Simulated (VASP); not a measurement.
Runs of VASP 6.6.1 on ScAl. The structure is that of space group Fm-3m (No. 225), or close to it. The cells are those of the table. The cell was generated, and may not be a known phase.

| task | cell | k mesh | cutoff (eV) | gap on the mesh (eV) | pressure (GPa) | relaxed volume (Å³/atom) |
| --- | --- | --- | --- | --- | --- | --- |
| relaxation of cell and atoms | relaxed from a = 3.998 Å, angles 60.0°, 2 atoms | 18 × 18 × 18 | 600 | none | 0.0 | 22.71 |
| single point | a = 3.391 Å, angles 60.0°, 2 atoms | 6 × 6 × 6 | 520 | none | 65.6 | - |
| relaxation of cell and atoms | relaxed from a = 3.391 Å, angles 60.0°, 2 atoms | 6 × 6 × 6 | 600 | none | -0.2 | (a) |
| single point | a = 4.002 Å, angles 60.0°, 2 atoms | 18 × 18 × 18 | 520 | none | 0.0 | - |
| single point | a = 3.998 Å, angles 60.0°, 2 atoms | 6 × 6 × 6 | 520 | none | 0.2 | - |

Alike in all rows: level PBE; potentials or basis VASP PAW PBE potentials, release 64 (Sc_sv, Al); no spin polarisation; smearing gaussian 0.1 eV.

Problem. Fill in the values left out.

Solution. (a) 22.76.

Caveats: some runs use coarse meshes; the volume moved by over 15 % at a fixed basis, so the end points are rough (at least some runs).

A gap of «none» marks levels without a gap at the run's occupations.

Wall times with 2 atoms in the input: PBE single point (3 runs), 7.9 s to 1.7 min each; PBE cell relaxation (2 runs), 30 s to 2.4 min each. They ran on one MPI rank of Intel Xeon Platinum 8488C (Sapphire Rapids). Launch command: `mpirun -np 1 vasp_std > vasp.out`. This isn't a like-for-like benchmark. The hosts were shared with other jobs.
